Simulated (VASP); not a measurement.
# BaTiO3 (P1) in VASP: further runs

Runs on BaTiO3. Level: LDA+U. Tasks: single point.

All numbers are computed with VASP 6.6.1; they aren't measurements. Logs are shortened: lines on timing, memory, paths and dates and some standing lists are left out, and cuts for length are marked.

### Step 1. The cell of the first run

The typed cell holds 10 atoms: a = 5.655 Å, b = 5.655 Å, c = 5.670 Å, α = 60.09°, β = 60.09°, γ = 60.00°.

### Step 2. Single point, LDA+U

The input, INCAR:

```
SYSTEM = BaTiO3
  PREC = Accurate
  ENCUT = 600
  EDIFF = 1E-6
  ISMEAR = -1
  SIGMA = 0.05
  LREAL = .False.
  LASPH = .True.
  NELM = 200
  ALGO = Normal
  ISIF = 2
  LWAVE = .False.
  LCHARG = .False.
  LMAXMIX = 4
  LDAU = .True.
  LDAUTYPE = 2
  LDAUL = -1 2 -1
  LDAUU = 0 4 0
  LDAUJ = 0 0 0
  LDAUPRINT = 1
  GGA = CA
  NBANDS = 51
  GGA_COMPAT = .False.
  KPAR = 4
```

The input, KPOINTS:

```
Automatic mesh
0
Gamma
  6 6 6
  0 0 0
```

The input, POSCAR:

```
BaTiO3
1.0
    2.8276681600     -4.8976649200      0.0000000000
    5.6553363200      0.0000000000      0.0000000000
    2.8276681600     -1.6325549700      4.6354632200
Ba Ti O
2 2 6
Direct
    0.9177924700      0.9677509100      0.9738373600
    0.5774295100      0.6545572300      0.3489314600
    0.8554444300      0.7046525900      0.7824091600
    0.2254501000      0.1942032400      0.3459340700
    0.1078378300      0.4659246800      0.9425172400
    0.5268240400      0.0623520400      0.3607577300
    0.6266454800      0.3989537400      0.0195656800
    0.8613690900      0.0487807000      0.5609802200
    0.5045799500      0.9888950700      0.0529161400
    0.8179271000      0.5352298000      0.5482509300
```

Potentials or basis: VASP PAW LDA potentials, release 64 (Ba_sv, Ti_sv, O).

Launch:

```sh
> cat potpaw_LDA.64/Ba_sv/POTCAR potpaw_LDA.64/Ti_sv/POTCAR potpaw_LDA.64/O/POTCAR > POTCAR
> mpirun -np 4 vasp_std > vasp.out
```

OUTCAR:

```text
SYSTEM = BaTiO3
   PREC = Accurate
   ENCUT = 600
   EDIFF = 1E-6
   ISMEAR = -1
   LREAL = .False.
   LASPH = .True.
   NELM = 200
   ISIF = 2
   GGA = CA

 ion  position               nearest neighbor table
   1  0.918  0.968  0.974-   9 2.10   7 2.22   6 2.27   8 2.31   3 2.46   5 2.55   2 2.63  10 2.87
                            10 2.92   4 2.97   4 3.30   3 3.62   4 3.67   2 4.01   2 4.12   2 4.37
   2  0.577  0.655  0.349-   9 1.82  10 1.85   6 2.21   1 2.63   4 2.68   3 2.71   7 2.73   5 2.79
                             8 2.84   5 3.14   4 3.26   3 3.51   3 3.69   1 4.01   1 4.12   1 4.37
   3  0.855  0.705  0.782-   5 1.68   8 1.72  10 2.12   7 2.16   9 2.26   1 2.46   2 2.71   2 3.51
                             1 3.62   2 3.69
   4  0.225  0.194  0.346-   6 1.51   9 2.02   8 2.14   5 2.24  10 2.34   2 2.68   1 2.97   2 3.26
                             1 3.30   1 3.67
   5  0.108  0.466  0.943-   3 1.68   4 2.24   1 2.55   2 2.79   2 3.14
   6  0.527  0.062  0.361-   4 1.51   2 2.21   1 2.27
   7  0.627  0.399  0.020-   3 2.16   1 2.22   2 2.73
   8  0.861  0.049  0.561-   3 1.72   4 2.14   1 2.31   2 2.84
   9  0.505  0.989  0.053-   2 1.82   4 2.02   1 2.10   3 2.26
  10  0.818  0.535  0.548-   2 1.85   3 2.12   4 2.34   1 2.87   1 2.92

  LATTYP: Found a trigonal (rhomboedric) cell.
 ALAT       =     5.6699613975
 COS(alpha) =     0.5025760694

  Lattice vectors:

 A1 = (  -0.0000000000,   3.2651099500,   4.6354632200)
 A2 = (  -2.8276681600,  -1.6325549700,   4.6354632200)
 A3 = (   2.8276681600,  -1.6325549700,   4.6354632200)

Analysis of symmetry for initial positions (statically):
=====================================================================
 Subroutine PRICEL returns:
 Original cell was already a primitive cell.

 Routine SETGRP: Setting up the symmetry group for a
 trigonal (rhombohedral) supercell.

 Subroutine GETGRP returns: Found  1 space group operations
 (whereof  1 operations were pure point group operations)
 out of a pool of 12 trial point group operations.

The static configuration has the point symmetry C_1 .

[... 226 lines left out ...]
  o =  0.0815  v =  0.0000  0.0000  0.0000  0.0000  0.0000 -0.0055 -0.0880 -0.8441  0.1017  0.5190      0.0000  0.0000  0.0000  0.0000  0.0000  0.0000  0.0000  0.0000  0.0000  0.0000
  o =  0.1380  v = -0.1333  0.1317 -0.0859 -0.9758  0.0724  0.0000  0.0000  0.0000  0.0000  0.0000      0.0000  0.0000  0.0000  0.0000  0.0000  0.0000  0.0000  0.0000  0.0000  0.0000
  o =  0.1380  v =  0.0000  0.0000  0.0000  0.0000  0.0000 -0.1333  0.1317 -0.0859 -0.9758  0.0724      0.0000  0.0000  0.0000  0.0000  0.0000  0.0000  0.0000  0.0000  0.0000  0.0000
  o =  0.1837  v =  0.0000  0.0000  0.0000  0.0000  0.0000 -0.4904 -0.8577  0.1276 -0.0549  0.0678      0.0000  0.0000  0.0000  0.0000  0.0000  0.0000  0.0000  0.0000  0.0000  0.0000
  o =  0.1837  v = -0.4904 -0.8577  0.1276 -0.0549  0.0678  0.0000  0.0000  0.0000  0.0000  0.0000      0.0000  0.0000  0.0000  0.0000  0.0000  0.0000  0.0000  0.0000  0.0000  0.0000
  o =  0.2523  v =  0.0000  0.0000  0.0000  0.0000  0.0000  0.8349 -0.4887 -0.0731 -0.1852 -0.1566      0.0000  0.0000  0.0000  0.0000  0.0000  0.0000  0.0000  0.0000  0.0000  0.0000
  o =  0.2523  v =  0.8349 -0.4887 -0.0731 -0.1852 -0.1566  0.0000  0.0000  0.0000  0.0000  0.0000      0.0000  0.0000  0.0000  0.0000  0.0000  0.0000  0.0000  0.0000  0.0000  0.0000
  o =  0.4640  v =  0.0000  0.0000  0.0000  0.0000  0.0000 -0.2115 -0.0213 -0.5084  0.0089 -0.8345      0.0000  0.0000  0.0000  0.0000  0.0000  0.0000  0.0000  0.0000  0.0000  0.0000
  o =  0.4640  v = -0.2115 -0.0213 -0.5084  0.0089 -0.8345  0.0000  0.0000  0.0000  0.0000  0.0000      0.0000  0.0000  0.0000  0.0000  0.0000  0.0000  0.0000  0.0000  0.0000  0.0000

 number of electron      80.0000001 magnetization

 Free energy of the ion-electron system (eV)
  ---------------------------------------------------
  ext. energy  EPLUGINS =         0.00000000
  ---------------------------------------------------
  free energy    TOTEN  =       -54.84722681 eV

  energy without entropy =      -54.84697035  energy(sigma->0) =      -54.84709858

 E-fermi :   5.6533     XC(G=0): -11.3719

 val. band max:        5.3595378271   @ k =  -0.0000   0.5000  -0.0000
 cond. band min:       6.0012083790   @ k =   0.5000   0.0000  -0.0000
 fundamental gap:      0.6416705518
 Fermi energy:         5.6532792197

 k-point     1 :       0.0000    0.0000    0.0000
  band No.  band energies     occupation
      1     -52.9857      2.00000
      2     -52.5236      2.00000
      3     -30.4068      2.00000
      4     -29.6586      2.00000
      5     -29.5395      2.00000
      6     -29.4978      2.00000
[... 1285 lines left out ...]
     50       9.4650      0.00000
     51      10.2147      0.00000

 [... further k-points ...]

------------------------ aborting loop because EDIFF is reached ----------------------------------------

  FORCE on cell =-STRESS in cart. coord.  units (eV):
  Direction    XX          YY          ZZ          XY          YZ          ZX
  --------------------------------------------------------------------------------------
  -------------------------------------------------------------------------------------
  Total       51.7601804     61.6494705     55.7961619     -2.3938053    -21.6840731     -8.3484118
  in kB      645.9006444    769.3062979    696.2645152    -29.8716193   -270.5894121   -104.1774683
  external PRESSURE =     703.8238191 kB  Pullay stress =       0.0000000 kB

 VOLUME and BASIS-vectors are now :
 -----------------------------------------------------------------------------
  energy-cutoff  :      600.00
  volume of cell :      128.39
      direct lattice vectors                 reciprocal lattice vectors
     2.827668160 -4.897664920  0.000000000     0.000000000 -0.204178933 -0.071909390
     5.655336320  0.000000000  0.000000000     0.176824143  0.102089467 -0.071909390
     2.827668160 -1.632554970  4.635463220     0.000000000  0.000000000  0.215728171

 POSITION                                       TOTAL-FORCE (eV/Angst)
 -----------------------------------------------------------------------------------
     10.82186     -6.08488      4.51419        10.997318    -11.214668     -1.559793
      6.32118     -3.39771      1.61746       -21.846889      4.381118     12.274742
      8.61635     -5.46701      3.62683       -10.630620      5.836780     -1.823692
      2.71397     -1.66894      1.60356         2.350989     12.844520     -5.278017
      5.60502     -2.06686      4.36900        -0.523024     -3.491663      1.496624
      2.86241     -3.16916      1.67228         5.246808     -8.679931      8.110758
      4.08349     -3.10104      0.09070         4.735964      2.498056     -0.099792
      4.29780     -5.13453      2.60040         1.719400     -1.043859     -5.218304
      7.16895     -2.55765      0.24529         2.798606     12.798353    -11.800236
      6.89000     -4.90098      2.54140         5.151447    -13.928706      3.897711
 -----------------------------------------------------------------------------------
    total drift:                               -0.000398     -0.000724      0.000076

  FREE ENERGIE OF THE ION-ELECTRON SYSTEM (eV)
  ---------------------------------------------------
  free  energy   TOTEN  =       -54.8472268078 eV

  energy  without entropy=      -54.8469703458  energy(sigma->0) =      -54.84709858
```

stdout:

```text
POSCAR found type information on POSCAR BaTiO
 POSCAR found :  3 types and      10 ions
 scaLAPACK will be used
 LDA part: xc-table for (Slater(with rela. corr.)+CA(PZ))
 , standard interpolation
 POSCAR, INCAR and KPOINTS ok, starting setup
 FFT: planning ... GRIDC
 FFT: planning ... GRID_SOFT
 FFT: planning ... GRID
 WAVECAR not read
 entering main loop
```

It took 5.4 min on 4 MPI ranks of Intel Xeon Platinum 8488C (Sapphire Rapids), shared host; peak memory 0.77 GiB.

Results:

```
Free energy            : -54.8472 eV
Pressure               : 70.4 GPa
Largest force          : 25.439 eV/Å
Band gap on the k mesh : 0.64 eV (least direct gap 0.72 eV)
```

Forces in eV/Å, atoms in the order of the input:
```
Ba   10.997 -11.215  -1.560
Ba  -21.847   4.381  12.275
Ti  -10.631   5.837  -1.824
Ti    2.351  12.845  -5.278
O    -0.523  -3.492   1.497
O     5.247  -8.680   8.111
O     4.736   2.498  -0.100
O     1.719  -1.044  -5.218
O     2.799  12.798 -11.800
O     5.151 -13.929   3.898
```

Stress tensor (GPa, compression positive):
```
 64.59  -2.99 -10.42
 -2.99  76.93 -27.06
-10.42 -27.06  69.63
```

Eigenvalues of the final occupation matrices:
| site | spin | trace | eigenvalues |
| --- | --- | --- | --- |
| site 3 d | 1 | 1.08 | 0.12 0.15 0.20 0.29 0.32 |
| site 3 d | 2 | 1.08 | 0.12 0.15 0.20 0.29 0.32 |
| site 4 d | 1 | 1.12 | 0.08 0.14 0.18 0.25 0.46 |
| site 4 d | 2 | 1.12 | 0.08 0.14 0.18 0.25 0.46 |

Caveat: atoms lie so close that the PAW spheres overlap strongly, which falsifies energies and pressures; the stress differs along the axes, from 65 to 77 GPa; spin-orbit coupling is left out, which moves the levels of the heavy elements; forces of over 1 eV/Å act on the atoms, so gaps and moduli don't describe the material at rest.

### Step 3. Single point, LDA+U

The input, INCAR:

```
PREC = Accurate
ENCUT = 600
EDIFF = 1E-6
ISMEAR = -1
SIGMA = 0.05
LREAL = False
LASPH = True
NELM = 200
ALGO = Normal
ISIF = 2
LWAVE = False
LCHARG = False
LMAXMIX = 4
LDAU = True
LDAUTYPE = 2
LDAUL = -1 2 -1
LDAUU = 0 3 0
LDAUJ = 0 0 0
LDAUPRINT = 1
GGA = CA
NBANDS = 51
GGA_COMPAT = False
KPAR = 4
```

The input, KPOINTS:

```
Automatic mesh
0
Gamma
  6 6 6
```

POSCAR is that of step 2.

Potentials or basis: VASP PAW LDA potentials, release 64 (Ba_sv, Ti_sv, O).

Launch:

```sh
> cat potpaw_LDA.64/Ba_sv/POTCAR potpaw_LDA.64/Ti_sv/POTCAR potpaw_LDA.64/O/POTCAR > POTCAR
> mpirun -np 4 vasp_std > vasp.out
```

OUTCAR:

```text
PREC = Accurate
   ENCUT = 600
   EDIFF = 1E-6
   ISMEAR = -1
   LREAL = False
   LASPH = True
   NELM = 200
   ISIF = 2
   GGA = CA

 ion  position               nearest neighbor table
   1  0.918  0.968  0.974-   9 2.10   7 2.22   6 2.27   8 2.31   3 2.46   5 2.55   2 2.63  10 2.87
                            10 2.92   4 2.97   4 3.30   3 3.62   4 3.67   2 4.01   2 4.12   2 4.37
   2  0.577  0.655  0.349-   9 1.82  10 1.85   6 2.21   1 2.63   4 2.68   3 2.71   7 2.73   5 2.79
                             8 2.84   5 3.14   4 3.26   3 3.51   3 3.69   1 4.01   1 4.12   1 4.37
   3  0.855  0.705  0.782-   5 1.68   8 1.72  10 2.12   7 2.16   9 2.26   1 2.46   2 2.71   2 3.51
                             1 3.62   2 3.69
   4  0.225  0.194  0.346-   6 1.51   9 2.02   8 2.14   5 2.24  10 2.34   2 2.68   1 2.97   2 3.26
[... 1595 lines left out ...]
  energy-cutoff  :      600.00
  volume of cell :      128.39
      direct lattice vectors                 reciprocal lattice vectors
     2.827668160 -4.897664920  0.000000000     0.000000000 -0.204178933 -0.071909390
     5.655336320  0.000000000  0.000000000     0.176824143  0.102089467 -0.071909390
     2.827668160 -1.632554970  4.635463220     0.000000000  0.000000000  0.215728171

 POSITION                                       TOTAL-FORCE (eV/Angst)
 -----------------------------------------------------------------------------------
     10.82186     -6.08488      4.51419        10.922789    -11.204138     -1.613176
      6.32118     -3.39771      1.61746       -21.816418      4.367234     12.205413
      8.61635     -5.46701      3.62683       -10.419006      5.616652     -1.796636
      2.71397     -1.66894      1.60356         2.294589     12.610720     -5.297221
      5.60502     -2.06686      4.36900        -0.491569     -3.263628      1.379756
      2.86241     -3.16916      1.67228         5.240460     -8.460028      8.079087
      4.08349     -3.10104      0.09070         4.755394      2.489003     -0.116922
      4.29780     -5.13453      2.60040         1.532396     -1.085072     -5.075582
      7.16895     -2.55765      0.24529         2.819076     12.836824    -11.715984
      6.89000     -4.90098      2.54140         5.162289    -13.907567      3.951265
 -----------------------------------------------------------------------------------
    total drift:                               -0.000146     -0.001435     -0.000032

  FREE ENERGIE OF THE ION-ELECTRON SYSTEM (eV)
  ---------------------------------------------------
  free  energy   TOTEN  =       -56.4579574721 eV

  energy  without entropy=      -56.4574335086  energy(sigma->0) =      -56.45769549
```

OSZICAR:

```text
N       E                     dE             d eps       ncg     rms          rms(c)
DAV:   1     0.113107692685E+04    0.11311E+04   -0.43371E+04 11424   0.188E+03
DAV:   2     0.973946050073E+02   -0.10337E+04   -0.97038E+03 12476   0.525E+02
[... 11 lines left out ...]
DAV:  14    -0.564609578032E+02   -0.52082E-03   -0.48061E-03 16448   0.615E-01    0.466E-01
DAV:  15    -0.564588822040E+02    0.20756E-02   -0.17387E-03 17405   0.459E-01    0.292E-01
DAV:  16    -0.564580002240E+02    0.88198E-03   -0.12617E-03 17016   0.321E-01    0.134E-01
DAV:  17    -0.564579470488E+02    0.53175E-04   -0.53374E-04 17799   0.201E-01    0.432E-02
DAV:  18    -0.564579527873E+02   -0.57385E-05   -0.17384E-04 15329   0.778E-02    0.257E-02
DAV:  19    -0.564579570762E+02   -0.42889E-05   -0.25993E-05 17626   0.489E-02    0.109E-02
DAV:  20    -0.564579574721E+02   -0.39584E-06   -0.69231E-06 14045   0.152E-02
   1 F= -.56457957E+02 E0= -.56457695E+02  d E =-.523963E-03
```

stdout:

```text
POSCAR found type information on POSCAR BaTiO
 POSCAR found :  3 types and      10 ions
 scaLAPACK will be used
 LDA part: xc-table for (Slater(with rela. corr.)+CA(PZ))
 , standard interpolation
 POSCAR, INCAR and KPOINTS ok, starting setup
 FFT: planning ... GRIDC
 FFT: planning ... GRID_SOFT
 FFT: planning ... GRID
 WAVECAR not read
 entering main loop
```

It took 5.7 min on 4 MPI ranks of Intel Xeon 6975P-C (Granite Rapids), shared host; peak memory 0.77 GiB.

What came out:

| Quantity | Value |
| --- | --- |
| Free energy | -56.4580 eV |
| Pressure | 69.4 GPa |
| Largest force | 25.377 eV/Å |
| Band gap on the k mesh | 0.57 eV (least direct gap 0.64 eV) |

Forces on the atoms (eV/Å):
```
Ba   10.923 -11.204  -1.613
Ba  -21.816   4.367  12.205
Ti  -10.419   5.617  -1.797
Ti    2.295  12.611  -5.297
O    -0.492  -3.264   1.380
O     5.240  -8.460   8.079
O     4.755   2.489  -0.117
O     1.532  -1.085  -5.076
O     2.819  12.837 -11.716
O     5.162 -13.908   3.951
```

Stress tensor (GPa, compression positive):
```
 63.75  -3.12 -10.30
 -3.12  75.72 -26.81
-10.30 -26.81  68.61
```

Eigenvalues of the final occupation matrices:
| site | spin | trace | eigenvalues |
| --- | --- | --- | --- |
| site 3 d | 1 | 1.10 | 0.13 0.16 0.20 0.30 0.32 |
| site 3 d | 2 | 1.10 | 0.13 0.16 0.20 0.30 0.32 |
| site 4 d | 1 | 1.14 | 0.09 0.14 0.19 0.26 0.46 |
| site 4 d | 2 | 1.14 | 0.09 0.14 0.19 0.26 0.46 |

Caveat: atoms lie so close that the PAW spheres overlap strongly, which falsifies energies and pressures; the stress differs along the axes, from 64 to 76 GPa; spin-orbit coupling is left out, which moves the levels of the heavy elements; forces of over 1 eV/Å act on the atoms, so gaps and moduli don't describe the material at rest.

[end of part 1 of 2]
